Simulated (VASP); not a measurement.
# GaP (F-43m) in VASP: vibrations by perturbation theory with PBE

Aim: the vibrations by perturbation theory of GaP with PBE.

Program: VASP 6.6.1. These are calculated values, not measurements. Logs are shortened: lines on timing, memory, paths and dates and some standing lists are left out, and cuts for length are marked.

### 1 The cell of the first run

Symmetry: F-43m, No. 216, cubic system. Conventional cell: a = 5.505 Å, b = 5.505 Å, c = 5.505 Å, α = 90.00°, β = 90.00°, γ = 90.00°. Ga (site symmetry -43m) has 4 P at 2.38 Å within 3.1 Å. Within 3.1 Å of P (site symmetry -43m) lie 4 Ga at 2.38 Å.

### 2 Vibrations by perturbation theory, PBE

INCAR reads:

```
ALGO     = Normal         # electronic algorithm
EDIFF    = 1E-8           # SCF threshold, eV
ENCUT    = 500            # plane-wave cutoff, eV
GGA      = PE             # functional
GGA_COMPAT= False        
IBRION   = 8              # ionic algorithm
ISIF     = 2              # what is computed and relaxed
ISMEAR   = 0              # smearing method
LASPH    = True           # aspherical terms in the spheres
LCHARG   = True           # write CHGCAR
LEPSILON = True           # dielectric tensor by DFPT
LREAL    = False          # projectors in reciprocal space
LWAVE    = False          # write WAVECAR
NELM     = 120            # most SCF steps
NSW      = 1              # ionic steps
PREC     = Accurate       # precision mode
SIGMA    = 0.01           # smearing width, eV
```

KPOINTS reads:

```
k-points
0
Gamma
  8 8 8
```

POSCAR reads:

```
GaP
1.0
    0.0000000000      2.7525584772      2.7525584772
    2.7525584772      0.0000000000      2.7525584772
    2.7525584772      2.7525584772      0.0000000000
Ga P
1 1
Direct
    0.0000000000      0.0000000000      0.0000000000
    0.7500000000      0.7500000000      0.7500000000
```

Potentials or basis: VASP PAW PBE potentials, release 64 (Ga_d, P).

Started as:

```console
> cat potpaw_PBE.64/Ga_d/POTCAR potpaw_PBE.64/P/POTCAR > POTCAR
> mpirun -np 1 vasp_std > vasp.out
```

OUTCAR:

```text
EDIFF = 1E-8
   ENCUT = 500
   GGA = PE
   IBRION = 8
   ISIF = 2
   ISMEAR = 0
   LASPH = True
   LEPSILON = True
   LREAL = False
   NELM = 120
   NSW = 1
   PREC = Accurate

 ion  position               nearest neighbor table
   1  0.000  0.000  0.000-   2 2.38   2 2.38   2 2.38   2 2.38
   2  0.750  0.750  0.750-   1 2.38   1 2.38   1 2.38   1 2.38

  LATTYP: Found a face centered cubic cell.
 ALAT       =     5.5051169544

  Lattice vectors:

 A1 = (   0.0000000000,   2.7525584772,   2.7525584772)
 A2 = (   2.7525584772,   0.0000000000,   2.7525584772)
 A3 = (   2.7525584772,   2.7525584772,   0.0000000000)

Analysis of symmetry for initial positions (statically):
=====================================================================
 Subroutine PRICEL returns:
 Original cell was already a primitive cell.

 Routine SETGRP: Setting up the symmetry group for a
 face centered cubic supercell.

 Subroutine GETGRP returns: Found 24 space group operations
 (whereof 24 operations were pure point group operations)
 out of a pool of 48 trial point group operations.

The static configuration has the point symmetry T_d .

Analysis of symmetry for dynamics (positions and initial velocities):
=====================================================================
 Subroutine PRICEL returns:
 Original cell was already a primitive cell.

 Routine SETGRP: Setting up the symmetry group for a
 face centered cubic supercell.

 Subroutine GETGRP returns: Found 24 space group operations
 (whereof 24 operations were pure point group operations)
 out of a pool of 48 trial point group operations.

The dynamic configuration has the point symmetry T_d .

 Subroutine INISYM returns: Found 24 space group operations
 (whereof 24 operations are pure point group operations),
 and found     1 'primitive' translations

----------------------------------------------------------------------------------------

                                     Primitive cell

  volume of cell :      41.7099

  direct lattice vectors                    reciprocal lattice vectors
     0.000000000  2.752558477  2.752558477    -0.181649184  0.181649184  0.181649184
     2.752558477  0.000000000  2.752558477     0.181649184 -0.181649184  0.181649184
     2.752558477  2.752558477  0.000000000     0.181649184  0.181649184 -0.181649184

  length of vectors
     3.892705530  3.892705530  3.892705530     0.314625615  0.314625615  0.314625615

  position of ions in fractional coordinates (direct lattice)
     0.000000000  0.000000000  0.000000000
     0.750000000  0.750000000  0.750000000

  ion indices of the primitive-cell ions
   primitive index   ion index
                 1           1
                 2           2

----------------------------------------------------------------------------------------

 KPOINTS: k-points

Automatic generation of k-mesh.
 Grid dimensions read from file:
 generate k-points for:    8    8    8

 Generating k-lattice:

  Cartesian coordinates                     Fractional coordinates (reciprocal lattice)
    -0.022706148  0.022706148  0.022706148     0.125000000  0.000000000  0.000000000
     0.022706148 -0.022706148  0.022706148     0.000000000  0.125000000  0.000000000
[... 532 lines left out ...]
  ---------------------------------------------------
  free energy    TOTEN  =        -1.32012640 eV

  energy without entropy =       -1.32012640

------------------------ aborting loop because EDIFF is reached ----------------------------------------

--------------------------------------- Ionic step        2  -------------------------------------------

------------------------ aborting loop because EDIFF is reached ----------------------------------------

--------------------------------------- Ionic step        3  -------------------------------------------

------------------------ aborting loop because EDIFF is reached ----------------------------------------

 PIEZOELECTRIC TENSOR FIELD DIRECTION 3  (e Angst)
 -----------------------------------------------------------------------------
    -0.00045  2.16764  0.00000           (  0.00000  0.03342  0.00000)
     2.16764 -0.00045  0.00000           (  0.03342  0.00000  0.00000)
     0.00000  0.00000 -0.00093           (  0.00000  0.00000 -0.00000)

 PIEZOELECTRIC TENSOR FIELD DIRECTION 3  (C/m^2)
 -----------------------------------------------------------------------------
    -0.00017  0.83264  0.00000
     0.83264 -0.00017  0.00000
     0.00000  0.00000 -0.00036

--------------------------------------- Ionic step        4  -------------------------------------------

------------------------ aborting loop because EDIFF is reached ----------------------------------------

[... ionic steps 5 to 6 ...]

--------------------------------------- Ionic step        7  -------------------------------------------

 Free energy of the ion-electron system (eV)
  ---------------------------------------------------
  ---------------------------------------------------
  free energy    TOTEN  =        -0.04780956 eV

  energy without entropy =       -0.04780956

------------------------ aborting loop because EDIFF is reached ----------------------------------------

 INTERNAL STRAIN TENSOR  FOR ION    2  DIRECTION 1   (eV/Angst):
 -----------------------------------------------------------------------------
    -0.00937  0.00000  0.00000
     0.00000  0.00685  6.29793
     0.00000  6.29793  0.00685

 MACROSCOPIC STATIC DIELECTRIC TENSOR (including local field effects in DFT)
 ------------------------------------------------------
          11.601835     0.000000    -0.000000
          -0.000000    11.601835     0.000000
          -0.000000     0.000000    11.601835
 ------------------------------------------------------

 PIEZOELECTRIC TENSOR (including local field effects)  for field in x, y, z        (e  Angst)
          XX          YY          ZZ          XY          YZ          ZX
  --------------------------------------------------------------------------------
  x     0.00000    -0.00000     0.00000     0.00000     2.17515     0.00000
  y    -0.00000     0.00000     0.00000     0.00000     0.00000     2.17515
  z    -0.00000    -0.00000     0.00000     2.17515     0.00000     0.00000

 PIEZOELECTRIC TENSOR (including local field effects)  for field in x, y, z        (C/m^2)
          XX          YY          ZZ          XY          YZ          ZX
  --------------------------------------------------------------------------------
  x     0.00000    -0.00000     0.00000     0.00000     0.83553     0.00000
  y    -0.00000     0.00000     0.00000     0.00000     0.00000     0.83553
  z    -0.00000    -0.00000     0.00000     0.83553     0.00000     0.00000

 BORN EFFECTIVE CHARGES (including local field effects) (in |e|, cummulative output)
 ---------------------------------------------------------------------------------
 ion    1
    1     2.27672    -0.00000    -0.00000
    2     0.00000     2.27672     0.00000
    3    -0.00000     0.00000     2.27672
 ion    2
    1    -2.27672     0.00000     0.00000
    2     0.00000    -2.27672     0.00000
    3     0.00000    -0.00000    -2.27672

 INTERNAL STRAIN TENSOR FOR ION    2 for displacements in x,y,z  (eV/Angst):
          X           Y           Z          XY          YZ          ZX
  --------------------------------------------------------------------------------
  x    -0.00000     0.00000     0.00000     0.00000     6.29793     0.00000
  y     0.00000     0.00000     0.00000     0.00000     0.00000     6.29793
  z     0.00000     0.00000    -0.00000     6.29793     0.00000     0.00000

 SECOND DERIVATIVES (NOT SYMMETRIZED)
 ------------------------------------
               1X          1Y          1Z          2X          2Y          2Z
  1X    -9.329512    0.000000    0.000000    9.329512    0.000000    0.000000
  1Y     0.000000   -9.329512    0.000000    0.000000    9.329512    0.000000
  1Z     0.000000    0.000000   -9.329512    0.000000    0.000000    9.329512
  2X     9.325870    0.000000    0.000000   -9.325870    0.000000    0.000000
  2Y     0.000000    9.325870    0.000000    0.000000   -9.325870    0.000000
  2Z     0.000000    0.000000    9.325870    0.000000    0.000000   -9.325870

 Eigenvectors and eigenvalues of the dynamical matrix
 ----------------------------------------------------

   1 f  =   10.309630 THz    64.777315 2PiTHz  343.892234 cm-1    42.637184 meV
             X         Y         Z           dx          dy          dz
      0.000000  0.000000  0.000000     0.000000    0.554688    0.000000
      4.128838  4.128838  4.128838     0.000000   -0.832058    0.000000
[... 21 lines left out ...]
   6 f/i=    0.000929 THz     0.005836 2PiTHz    0.030984 cm-1     0.003842 meV
             X         Y         Z           dx          dy          dz
      0.000000  0.000000  0.000000     0.000000    0.000000    0.832058
      4.128838  4.128838  4.128838     0.000000    0.000000    0.554688

--------------------------------------------------------------------------------------------------------

 MACROSCOPIC STATIC DIELECTRIC TENSOR IONIC CONTRIBUTION
 ------------------------------------------------------
           2.410860     0.000000     0.000000
           0.000000     2.410860     0.000000
           0.000000     0.000000     2.410860
 ------------------------------------------------------

 ELASTIC MODULI CONTR FROM IONIC RELAXATION (kBar)
 Direction    XX          YY          ZZ          XY          YZ          ZX
 --------------------------------------------------------------------------------
 XX          -0.0000      0.0000      0.0000     -0.0000      0.0000     -0.0000
 YY           0.0000     -0.0000      0.0000     -0.0000     -0.0000      0.0000
 ZZ           0.0000      0.0000     -0.0000      0.0000     -0.0000     -0.0000
 XY          -0.0000     -0.0000      0.0000   -161.8084     -0.0000     -0.0000
 YZ           0.0000     -0.0000     -0.0000     -0.0000   -161.8084     -0.0000
 ZX          -0.0000      0.0000     -0.0000     -0.0000     -0.0000   -161.8084
 --------------------------------------------------------------------------------

 PIEZOELECTRIC TENSOR IONIC CONTR  for field in x, y, z        (C/m^2)
          XX          YY          ZZ          XY          YZ          ZX
  --------------------------------------------------------------------------------
  x     0.00000    -0.00000    -0.00000    -0.00000    -0.58770    -0.00000
  y    -0.00000     0.00000    -0.00000    -0.00000    -0.00000    -0.58770
  z    -0.00000    -0.00000     0.00000    -0.58770    -0.00000    -0.00000
```

It took 11 min on 1 thread of Intel Xeon 8481C, shared host; peak memory 0.27 GiB.

Results:

```yaml
Electronic_dielectric_tensor_diagonal: 11.60
Born_charges_mean_of_the_diagonal: Ga +2.28; P -2.28 e
Highest_phonon_frequency_at_Γ_LO-TO_splitting_left_out: 344 cm⁻¹
```

Phonon frequencies in cm⁻¹ (negative: imaginary):
```tsv
q point	frequencies
(0.000, 0.000, 0.000)	0 0 0 344 344 344
```

Electronic dielectric tensor:
```
11.60  0.00  0.00
 0.00 11.60  0.00
 0.00  0.00 11.60
```

Born effective charge tensors (e):
atom 1, Ga
```
2.28 0.00 0.00
0.00 2.28 0.00
0.00 0.00 2.28
```
atom 2, P
```
-2.28  0.00  0.00
 0.00 -2.28  0.00
 0.00  0.00 -2.28
```
